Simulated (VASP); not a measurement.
# MgS: single point with PBEsol

Crystal: MgS.

```
CELL_PARAMETERS angstrom
0.00000 2.81000 2.81000
2.81000 0.00000 2.81000
2.81000 2.81000 0.00000
ATOMIC_POSITIONS crystal
Mg 0.00000 0.00000 0.00000
S 0.25000 0.25000 0.25000
```

```yaml
Program: VASP 6.6.1
Task: single point
Functional: PBEsol
Potentials_or_basis: VASP PAW PBE potentials, release 64 (Mg, S)
Cutoff: 600 eV
k_mesh: 6 × 6 × 6
Occupations: gaussian, width 0.1 eV
Spin: no spin polarisation
```

The pressure is 1.0 GPa and the band gap on the k mesh is 3.40 eV.

Levels at points of the mesh, in eV from the valence-band top:
| k point | band 1 | band 2 | band 3 | band 4 | band 5 | band 6 | band 7 | band 8 | band 9 |
| --- | --- | --- | --- | --- | --- | --- | --- | --- | --- |
| (0.00, 0.00, 0.00) | -11.34 | 0.00 | 0.00 | 0.00 | 3.41 | 7.93 | 7.93 | 7.93 | 10.83 |
| (0.50, 0.00, 0.00) | -10.62 | -3.26 | -0.34 | -0.34 | 5.07 | 7.57 | 7.57 | 8.53 | 12.88 |
| (0.50, 0.50, 0.00) | -10.38 | -2.92 | -1.08 | -1.08 | 3.69 | 5.57 | 11.24 | 12.34 | 12.34 |

It took 8.3 s on 1 thread of Intel(R) Xeon(R) Processor (Emerald Rapids), with other jobs on the host, peak memory 0.17 GiB.

Caveat: the PAW data sets were made with another functional, which shifts forces and pressure a little. A k mesh can miss the band edges.
